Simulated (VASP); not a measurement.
# NiO: single point with PBE

The system is NiO.

```xyz
2
Lattice="0.0000 2.0893 2.0893 2.0893 0.0000 2.0893 2.0893 2.0893 0.0000" Properties=species:S:1:pos:R:3 pbc="T T T"
O     2.0893    2.0893    2.0893
Ni    0.0000    0.0000    0.0000
```

| Property | Result |
| --- | --- |
| Program | VASP 6.6.1 |
| Task | single point |
| Functional | PBE |
| Potentials or basis | VASP PAW PBE potentials, release 64 (O, Ni) |
| Cutoff | 520 eV |
| k mesh | 4 × 4 × 4 |
| Occupations | fermi-dirac, width 0.03 eV |
| Spin | no spin polarisation |
| Dipole correction | no |
| Further INCAR settings | ALGO = Normal; EDIFF = 1e-06; NBANDS = 15 |

```yaml
Pressure: 0.7 GPa
Band_gap_on_the_k_mesh: zero (band 8 reaches 9.13 eV, above the bottom of band 9 at 6.32 eV)
```

Levels at points of the mesh, in eV from the Fermi level:
| k point | band 4 | band 5 | band 6 | band 7 | band 8 | band 9 | band 10 | band 11 | band 12 | band 13 |
| --- | --- | --- | --- | --- | --- | --- | --- | --- | --- | --- |
| (0.00, 0.00, 0.00) | -3.21 | -1.96 | -1.96 | -1.96 | -1.64 | -1.64 | 1.52 | 17.73 | 18.99 | 18.99 |
| (0.50, 0.00, 0.00) | -5.51 | -1.14 | -1.14 | -0.77 | 1.17 | 1.17 | 5.56 | 9.94 | 14.09 | 14.09 |
| (0.50, 0.50, 0.00) | -4.48 | -2.93 | -1.25 | -0.88 | -0.88 | -0.73 | 6.32 | 10.44 | 12.36 | 16.61 |

It took 5.9 s on 1 thread of AMD EPYC 7R43 64-Core Processor (Zen 3) (shared host), peak memory 0.1 GiB.

Caveat: the k points lie up to 0.65 Å⁻¹ apart; the run has no spin polarisation; semilocal functionals often make such compounds metallic where correlation or magnetic order opens a gap, which also shifts bond lengths. Spin polarisation is off, so any magnetic state and its effect on volume and gap are missing.
